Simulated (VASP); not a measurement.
# Si4O7 (a cell with a defect) in VASP: further runs

The runs below take Si4O7 (a cell with a defect) through single point, with PBE.

Everything below comes from runs of VASP 6.6.1. Logs are shortened: lines on timing, memory, paths and dates and some standing lists are left out, and cuts for length are marked.

**1. The cell of the first run**

The cell holds a defect, 11 atoms: a = 5.080 Å, b = 5.080 Å, c = 7.091 Å, α = 90.00°, β = 90.00°, γ = 90.00°.

**2. Single point, PBE**

The input, INCAR:

```
SYSTEM = Si4O7
  ALGO = Normal
  EDIFF = 1E-7
  ENCUT = 520
  GGA = PE
  ISIF = 2
  ISMEAR = 0
  LASPH = .TRUE.
  LCHARG = .FALSE.
  LREAL = .FALSE.
  LWAVE = .FALSE.
  NBANDS = 40
  NELM = 100
  PREC = Accurate
  SIGMA = 0.05
```

The input, KPOINTS:

```
k-points
0
G
  4 4 4
  0 0 0
```

The input, POSCAR:

```
Si4O7
1.0
    5.0799801732      0.0000000000      0.0000000000
    0.0000000000      5.0799801732      0.0000000000
    0.0000000000      0.0000000000      7.0914769300
Si O
4 7
Direct
    0.2944292339      0.2944292339      0.0000000000
    0.2055707661      0.7944292339      0.2500000000
    0.7055707661      0.7055707661      0.5000000000
    0.7944292339      0.2055707661      0.7500000000
    0.4053663613      0.7409644515      0.4248320116
    0.7590355485      0.9053663613      0.6748320116
    0.5946336387      0.2590355485      0.9248320116
    0.7409644515      0.4053663613      0.5751679884
    0.8744584693      0.9023342074      0.3390136217
    0.2590355485      0.5946336387      0.0751679884
    0.0946336387      0.2409644515      0.8251679884
```

Potentials or basis: VASP PAW PBE potentials, release 64 (Si, O).

Started as:

```console
cat potpaw_PBE.64/Si/POTCAR potpaw_PBE.64/O/POTCAR > POTCAR
mpirun -np 1 vasp_std > vasp.out
```

OUTCAR:

```text
SYSTEM = Si4O7
   EDIFF = 1E-7
   ENCUT = 520
   GGA = PE
   ISIF = 2
   ISMEAR = 0
   LASPH = .TRUE.
   LREAL = .FALSE.
   NELM = 100
   PREC = Accurate

 ion  position               nearest neighbor table
   1  0.294  0.294  0.000-  11 1.63  10 1.63   7 1.63   4 3.13   2 3.13   2 3.13   4 3.13
   2  0.206  0.794  0.250-   5 1.63  10 1.63   9 1.88   3 3.13   1 3.13   1 3.13   3 3.13
   3  0.706  0.706  0.500-   6 1.63   5 1.63   8 1.63   9 1.74   2 3.13   4 3.13   4 3.13   2 3.13

   4  0.794  0.206  0.750-   7 1.63   8 1.63   6 1.63  11 1.63   1 3.13   3 3.13   3 3.13   1 3.13

   5  0.405  0.741  0.425-   2 1.63   3 1.63
   6  0.759  0.905  0.675-   3 1.63   4 1.63
   7  0.595  0.259  0.925-   4 1.63   1 1.63
   8  0.741  0.405  0.575-   4 1.63   3 1.63
   9  0.874  0.902  0.339-   3 1.74   2 1.88
  10  0.259  0.595  0.075-   2 1.63   1 1.63
  11  0.095  0.241  0.825-   1 1.63   4 1.63

  LATTYP: Found a simple tetragonal cell.
 ALAT       =     5.0799801732
 C/A-ratio  =     1.3959654739

  Lattice vectors:

 A1 = (   5.0799801732,   0.0000000000,   0.0000000000)
 A2 = (   0.0000000000,   5.0799801732,   0.0000000000)
 A3 = (   0.0000000000,   0.0000000000,   7.0914769300)

Analysis of symmetry for initial positions (statically):
=====================================================================
 Subroutine PRICEL returns:
 Original cell was already a primitive cell.

 Routine SETGRP: Setting up the symmetry group for a
 simple tetragonal supercell.

 Subroutine GETGRP returns: Found  1 space group operations
 (whereof  1 operations were pure point group operations)
 out of a pool of 16 trial point group operations.

The static configuration has the point symmetry C_1 .

Analysis of symmetry for dynamics (positions and initial velocities):
=====================================================================
 Subroutine PRICEL returns:
 Original cell was already a primitive cell.

 Routine SETGRP: Setting up the symmetry group for a
 simple tetragonal supercell.

 Subroutine GETGRP returns: Found  1 space group operations
 (whereof  1 operations were pure point group operations)
 out of a pool of 16 trial point group operations.

The dynamic configuration has the point symmetry C_1 .

 Subroutine INISYM returns: Found  1 space group operations
[... 121 lines left out ...]
   ISIF   =      2    stress and relaxation
   ISYM   =      2    0-nonsym 1-usesym 2-fastsym
   POTIM  = 0.5000    time-step for ionic-motion
   TEBEG  =    0.0;   TEEND  =   0.0 temperature during run
   PSTRESS=    0.0 pullay stress
   NELECT =      58.0000    total number of electrons
   NUPDOWN=      -1.0000    fix difference up-down
   EMIN   =  10.00;   EMAX   =-10.00  energy-range for DOS
   EFERMI =   0.00;   METHOD = LEGACY
   ISMEAR =     0;   SIGMA  =   0.05  broadening in eV -4-tet -1-fermi 0-gaus
   EFERMI_NEDOS =   21; number of points for ismear=-14 and -15
   IALGO  =     38    algorithm
   IMIX   =      4    mixing-type and parameters
     AMIX     =   0.40;   BMIX     =  1.00
     AMIX_MAG =   1.60;   BMIX_MAG =  1.00
  volume/ion in A,a.u.               =      16.64       112.27
  Fermi-wavevector in a.u.,A,eV,Ry     =   1.116171  2.109257 16.950639  1.245837
  Thomas-Fermi vector in A             =   2.252782
   LORBIT       =      0    0 simple, 1 ext, 2 COOP (PROOUT), +10 PAW based schemes
   GGA     = PE    functional components
   LHFCALC =     F    Hartree Fock is set to
   AEXX    =    0.0000 exact exchange contribution
   IVDW    =     0    specifies the selected vdW correction
   LEPSILON=     F    determine dielectric tensor
   LRPA    =     F    only Hartree local field effects (RPA)
 non-spin polarized calculation
 Gauss-broadening in eV      SIGMA  =   0.05
  energy-cutoff  :      520.00
  volume of cell :      183.00
 maximum number of plane-waves:      4954
 NGX is ok and might be reduce to    40

 number of electron      57.9999993 magnetization

 Free energy of the ion-electron system (eV)
  ---------------------------------------------------
  ext. energy  EPLUGINS =         0.00000000
  ---------------------------------------------------
  free energy    TOTEN  =       -82.15580704 eV

  energy without entropy =      -82.15580704  energy(sigma->0) =      -82.15580704

 E-fermi :   2.1101     XC(G=0):  -7.9673

 val. band max:        1.8463869357   @ k =   0.5000   0.5000   0.5000
 cond. band min:       4.1203872458   @ k =   0.0000   0.5000   0.0000
 fundamental gap:      2.2740003101
 Fermi energy:         2.1101064404

 k-point     1 :       0.0000    0.0000    0.0000
  band No.  band energies     occupation
      1     -19.7053      2.00000
      2     -18.9551      2.00000
      3     -18.8764      2.00000
      4     -18.1442      2.00000
      5     -17.8063      2.00000
      6     -17.7767      2.00000
[... 1021 lines left out ...]
     39       9.7804      0.00000
     40      10.0103      0.00000

 [... further k-points ...]

------------------------ aborting loop because EDIFF is reached ----------------------------------------

  FORCE on cell =-STRESS in cart. coord.  units (eV):
  Direction    XX          YY          ZZ          XY          YZ          ZX
  --------------------------------------------------------------------------------------
  -------------------------------------------------------------------------------------
  Total       -2.9932028     -6.7520000     -0.4905160      0.2175863      4.9916862      2.4404003
  in kB      -26.2051109    -59.1129030     -4.2944056      1.9049406     43.7015793     21.3653946
  external PRESSURE =     -29.8708065 kB  Pullay stress =       0.0000000 kB

 VOLUME and BASIS-vectors are now :
 -----------------------------------------------------------------------------
  energy-cutoff  :      520.00
  volume of cell :      183.00
      direct lattice vectors                 reciprocal lattice vectors
     5.079980173  0.000000000  0.000000000     0.196851162  0.000000000  0.000000000
     0.000000000  5.079980173  0.000000000     0.000000000  0.196851162  0.000000000
     0.000000000  0.000000000  7.091476930     0.000000000  0.000000000  0.141014349

 POSITION                                       TOTAL-FORCE (eV/Angst)
 -----------------------------------------------------------------------------------
      1.49569      1.49569      0.00000        -0.250397     -3.015137      1.426976
      1.04430      4.03568      1.77287        -1.510101      4.519953     -0.657635
      3.58429      3.58429      3.54574         0.597133      2.454194     -0.332514
      4.03568      1.04430      5.31861         0.204561     -0.808925      0.227069
      2.05925      3.76408      3.01269        -1.056800     -0.634794     -0.041577
      3.85589      4.59924      4.78556        -0.345048     -0.030428      1.200721
      3.02073      1.31590      6.55842         0.294568      0.359749     -0.269687
      3.76408      2.05925      4.07879         0.204999      0.827997     -0.951913
      4.44223      4.58384      2.40411         2.672360     -4.088187     -0.744929
      1.31590      3.02073      0.53305        -0.604317      0.179476      0.599906
      0.48074      1.22409      5.85166        -0.206956      0.236103     -0.456417
 -----------------------------------------------------------------------------------
    total drift:                                0.000163     -0.000639     -0.000062

  FREE ENERGIE OF THE ION-ELECTRON SYSTEM (eV)
  ---------------------------------------------------
  free  energy   TOTEN  =       -82.1558070356 eV

  energy  without entropy=      -82.1558070356  energy(sigma->0) =      -82.15580704
```

Run time: 5 min. Hardware: 1 thread of Intel Xeon Platinum 8275CL at 3.00GHz (Skylake/Cascade Lake), shared host; peak memory 0.38 GiB.

What came out:

| Item | Value |
| --- | --- |
| Free energy | -82.1558 eV |
| Pressure | -3.0 GPa |
| Largest force | 4.941 eV/Å |
| Band gap on the k mesh | 2.27 eV |

Forces in eV/Å, atoms in the order of the input:
```
Si  -0.250 -3.015  1.427
Si  -1.510  4.520 -0.658
Si   0.597  2.454 -0.333
Si   0.205 -0.809  0.227
O   -1.057 -0.635 -0.042
O   -0.345 -0.030  1.201
O    0.295  0.360 -0.270
O    0.205  0.828 -0.952
O    2.672 -4.088 -0.745
O   -0.604  0.179  0.600
O   -0.207  0.236 -0.456
```

Levels at points of the mesh, in eV from the valence-band top:
```
           k point  band 27  band 28  band 29  band 30  band 31  band 32
(0.00, 0.00, 0.00)    -2.75    -2.12    -1.06     2.80     3.74     4.94
(0.50, 0.00, 0.00)    -2.93    -2.36    -0.88     3.20     3.72     4.65
(0.00, 0.50, 0.00)    -2.89    -2.22    -0.02     2.27     3.94     4.94
(0.50, 0.50, 0.00)    -3.03    -2.29    -0.05     2.63     3.92     4.70
(0.00, 0.00, 0.50)    -2.82    -2.23    -0.84     2.54     3.98     4.45
(0.50, 0.00, 0.50)    -2.82    -2.30    -0.98     3.42     3.75     4.89
(0.00, 0.50, 0.50)    -2.93    -2.13    -0.11     2.42     3.81     5.00
(0.50, 0.50, 0.50)    -3.17    -2.37     0.00     2.63     3.91     4.99
```

Caveat: the cell differs from its parent crystal (atoms taken out, atom 9 moved 0.125 of the way to it and +0.675 Å across, host rigid).

**3. Single point, PBE**

The input, INCAR:

```
SYSTEM = Si4O7
ALGO = Normal ; EDIFF = 1E-7
ENCUT = 520 ; GGA = PE
ISIF = 2 ; ISMEAR = 0
LASPH = .True. ; LCHARG = .True.
LELF = .True. ; LREAL = .False.
LVHAR = .True. ; LWAVE = .False.
NBANDS = 40 ; NELM = 80
PREC = Accurate ; SIGMA = 0.05
```

The input, KPOINTS:

```
k-points
0
Gamma
  4 4 4
  0 0 0
```

POSCAR: that of step 2 with these lines changed.

```diff
@@ -16,3 +16,3 @@
     0.7409644515      0.4053663613      0.5751679884
-    0.8744584693      0.9023342074      0.3390136217
+    0.8082228236      0.8941674120      0.3686848290
     0.2590355485      0.5946336387      0.0751679884
```

Potentials or basis: VASP PAW PBE potentials, release 64 (Si, O).

Started as:

```console
cat potpaw_PBE.64/Si/POTCAR potpaw_PBE.64/O/POTCAR > POTCAR
mpirun -np 1 vasp_std > vasp.out
```

OUTCAR:

```text
SYSTEM = Si4O7
   EDIFF = 1E-7
   ENCUT = 520
   GGA = PE
   ISIF = 2
   ISMEAR = 0
   LASPH = .True.
   LREAL = .False.
   NELM = 80
   PREC = Accurate

 ion  position               nearest neighbor table
   1  0.294  0.294  0.000-  11 1.63  10 1.63   7 1.63   4 3.13   2 3.13   2 3.13   4 3.13
   2  0.206  0.794  0.250-   5 1.63  10 1.63   9 2.24   3 3.13   1 3.13   1 3.13   3 3.13
   3  0.706  0.706  0.500-   9 1.43   6 1.63   8 1.63   5 1.63   2 3.13   4 3.13   4 3.13   2 3.13

   4  0.794  0.206  0.750-   7 1.63   8 1.63   6 1.63  11 1.63   1 3.13   3 3.13   3 3.13   1 3.13

   5  0.405  0.741  0.425-   2 1.63   3 1.63
   6  0.759  0.905  0.675-   3 1.63   4 1.63
   7  0.595  0.259  0.925-   4 1.63   1 1.63
   8  0.741  0.405  0.575-   4 1.63   3 1.63
   9  0.808  0.894  0.369-   3 1.43   2 2.24
  10  0.259  0.595  0.075-   2 1.63   1 1.63
  11  0.095  0.241  0.825-   1 1.63   4 1.63

  LATTYP: Found a simple tetragonal cell.
 ALAT       =     5.0799801732
 C/A-ratio  =     1.3959654739

[... 202 lines left out ...]
 cond. band min:       3.1374652032   @ k =   0.0000   0.5000   0.0000
 fundamental gap:      1.8741893143
 Fermi energy:         1.5012931619

 k-point     1 :       0.0000    0.0000    0.0000
  band No.  band energies     occupation
      1     -19.7743      2.00000
      2     -19.1577      2.00000
      3     -18.9484      2.00000
      4     -18.1071      2.00000
      5     -17.9834      2.00000
      6     -17.5806      2.00000
[... 1021 lines left out ...]
     39       9.6812      0.00000
     40       9.9654      0.00000

 [... further k-points ...]
[... 5 lines left out ...]
  --------------------------------------------------------------------------------------
  -------------------------------------------------------------------------------------
  Total        2.9055640      0.6836863     10.2597217      5.4428001     -1.8231132     -3.2609481
  in kB       25.4378440      5.9855871     89.8225612     47.6510242    -15.9611247    -28.5491868
  external PRESSURE =      40.4153308 kB  Pullay stress =       0.0000000 kB

 VOLUME and BASIS-vectors are now :
 -----------------------------------------------------------------------------
  energy-cutoff  :      520.00
  volume of cell :      183.00
      direct lattice vectors                 reciprocal lattice vectors
     5.079980173  0.000000000  0.000000000     0.196851162  0.000000000  0.000000000
     0.000000000  5.079980173  0.000000000     0.000000000  0.196851162  0.000000000
     0.000000000  0.000000000  7.091476930     0.000000000  0.000000000  0.141014349

 POSITION                                       TOTAL-FORCE (eV/Angst)
 -----------------------------------------------------------------------------------
      1.49569      1.49569      0.00000        -0.143433     -2.492109      0.514846
      1.04430      4.03568      1.77287        -0.448036      3.727107      0.196858
      3.58429      3.58429      3.54574        -3.742575     -4.325918      6.971694
      4.03568      1.04430      5.31861        -0.047765     -1.440253     -0.519874
      2.05925      3.76408      3.01269        -3.800522     -1.113690     -0.266056
      3.85589      4.59924      4.78556        -0.415629      0.428827      3.545366
      3.02073      1.31590      6.55842        -0.170630      0.380576      0.307258
      3.76408      2.05925      4.07879         0.261366      0.581020     -0.631791
      4.10576      4.54235      2.61452         8.963555      4.155219    -10.713768
      1.31590      3.02073      0.53305        -0.585716     -0.149064      0.524254
      0.48074      1.22409      5.85166         0.129385      0.248284      0.071213
 -----------------------------------------------------------------------------------
    total drift:                                0.000301     -0.000318      0.000338

  FREE ENERGIE OF THE ION-ELECTRON SYSTEM (eV)
  ---------------------------------------------------
  free  energy   TOTEN  =       -79.3882241385 eV

  energy  without entropy=      -79.3882241385  energy(sigma->0) =      -79.38822414
```

OSZICAR:

```text
N       E                     dE             d eps       ncg     rms          rms(c)
DAV:   1     0.380743623618E+03    0.38074E+03   -0.29024E+04  2880   0.129E+03
DAV:   2    -0.576847498991E+02   -0.43843E+03   -0.42645E+03  3528   0.300E+02
DAV:   3    -0.922333484595E+02   -0.34549E+02   -0.34358E+02  3464   0.917E+01
DAV:   4    -0.927385757179E+02   -0.50523E+00   -0.50451E+00  3712   0.121E+01
DAV:   5    -0.927456231763E+02   -0.70475E-02   -0.70461E-02  3568   0.138E+00    0.281E+01
DAV:   6    -0.794804471071E+02    0.13265E+02   -0.53657E+01  3360   0.355E+01    0.132E+01
DAV:   7    -0.794238106915E+02    0.56636E-01   -0.19224E+00  3488   0.741E+00    0.540E+00
DAV:   8    -0.793800197026E+02    0.43791E-01   -0.22373E-01  3728   0.282E+00    0.212E+00
DAV:   9    -0.793851407339E+02   -0.51210E-02   -0.55617E-02  3480   0.155E+00    0.367E-01
DAV:  10    -0.793863817244E+02   -0.12410E-02   -0.56855E-03  3464   0.536E-01    0.217E-01
DAV:  11    -0.793877730519E+02   -0.13913E-02   -0.27479E-03  3440   0.299E-01    0.117E-01
DAV:  12    -0.793881340068E+02   -0.36095E-03   -0.34688E-04  3416   0.121E-01    0.297E-02
DAV:  13    -0.793882102756E+02   -0.76269E-04   -0.81275E-05  3552   0.508E-02    0.144E-02
DAV:  14    -0.793882214011E+02   -0.11126E-04   -0.10228E-05  3608   0.229E-02    0.821E-03
DAV:  15    -0.793882235956E+02   -0.21946E-05   -0.48789E-06  3528   0.148E-02    0.410E-03
DAV:  16    -0.793882239546E+02   -0.35891E-06   -0.60886E-07  3512   0.580E-03    0.213E-03
DAV:  17    -0.793882241166E+02   -0.16207E-06   -0.26297E-07  2944   0.316E-03    0.811E-04
DAV:  18    -0.793882241385E+02   -0.21882E-07   -0.44954E-08  2720   0.169E-03
   1 F= -.79388224E+02 E0= -.79388224E+02  d E =-.634948E-13
```

stdout:

```text
POSCAR found type information on POSCAR SiO
 POSCAR found :  2 types and      11 ions
 scaLAPACK will be used
 LDA part: xc-table for (Slater+PW92), standard interpolation
 POSCAR, INCAR and KPOINTS ok, starting setup
 FFT: planning ... GRIDC
 FFT: planning ... GRID_SOFT
 FFT: planning ... GRID
 WAVECAR not read
 entering main loop
```

It took 6.1 min on 1 thread of Intel Xeon Platinum 8275CL at 3.00GHz (Skylake/Cascade Lake), shared host; peak memory 0.38 GiB.

What came out:

```
Free energy            : -79.3882 eV
Pressure               : 4.0 GPa
Largest force          : 14.574 eV/Å
Band gap on the k mesh : 1.87 eV
```

Forces on the atoms (eV/Å):
```
Si   -0.143  -2.492   0.515
Si   -0.448   3.727   0.197
Si   -3.743  -4.326   6.972
Si   -0.048  -1.440  -0.520
O    -3.801  -1.114  -0.266
O    -0.416   0.429   3.545
O    -0.171   0.381   0.307
O     0.261   0.581  -0.632
O     8.964   4.155 -10.714
O    -0.586  -0.149   0.524
O     0.129   0.248   0.071
```

Stress tensor (GPa, compression positive):
```
 2.54  4.77 -2.85
 4.77  0.60 -1.60
-2.85 -1.60  8.98
```

Caveat: the cell differs from its parent crystal (atoms taken out, atom 9 moved 0.000 of the way to it and +0.900 Å across, host rigid).

(Continued in part 2 of 2.)
